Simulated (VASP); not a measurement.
Here is a VASP 6.6.1 calculation.

File POSCAR:

```
AgS
1.0
    0.0000000000      2.7174050000      2.7174050000
    2.7174050000      0.0000000000      2.7174050000
    2.7174050000      2.7174050000      0.0000000000
Ag S
1 1
Direct
    0.0000000000      0.0000000000      0.0000000000
    0.2500000000      0.2500000000      0.2500000000
```

File INCAR.step1:

```
SYSTEM = AgS
  PREC = Accurate
  ENCUT = 400
  EDIFF = 1E-5
  ISMEAR = -1
  SIGMA = 0.1
  LREAL = .FALSE.
  LASPH = .TRUE.
  NELM = 120
  ALGO = Normal
  ISIF = 2
  LWAVE = .TRUE.
  LCHARG = .FALSE.
  GGA = PE
  NBANDS = 16
  GGA_COMPAT = .FALSE.
```

File INCAR.step2:

```
SYSTEM = AgS
  PREC = Accurate
  ENCUT = 400
  EDIFF = 1E-6
  ISMEAR = -1
  SIGMA = 0.1
  LREAL = .FALSE.
  LASPH = .TRUE.
  NELM = 120
  ALGO = Normal
  ISIF = 2
  LWAVE = .FALSE.
  LCHARG = .FALSE.
  GGA = PE
  LHFCALC = .TRUE.
  HFSCREEN = 0.2079
  PRECFOCK = Normal
  ISTART = 1
  NBANDS = 16
  GGA_COMPAT = .FALSE.
```

KPOINTS

```
regular mesh
0
G
  4 4 4
  0 0 0
```

Potentials or basis: VASP PAW PBE potentials, release 64 (Ag, S).

The run is started by

```bash
$ cat potpaw_PBE.64/Ag/POTCAR potpaw_PBE.64/S/POTCAR > POTCAR
$ cp INCAR.step1 INCAR
$ mpirun -np 1 vasp_std > vasp.out
$ cp INCAR.step2 INCAR
$ mpirun -np 1 vasp_std > vasp.out
```

Problem. Predict the pressure.

Solution. 10.0 GPa.

Problem. What does it give for the band gap on the k mesh?

Solution. Zero (an odd number of electrons rules out a gap without spin polarisation).

Caveat: the k points lie up to 0.50 Å⁻¹ apart, too coarse for converged energies and pressures of a metal; the PAW data sets were made with another functional, which shifts forces and pressure a little; an odd number of electrons without spin polarisation forces a metal; a magnetic or distorted state may lie lower.

Cost: the HSE06 single point behind this (2 atoms in its input) took 4.3 min (wall time) on one MPI rank of Intel Xeon (Emerald Rapids). The host was shared, so the time is rough.
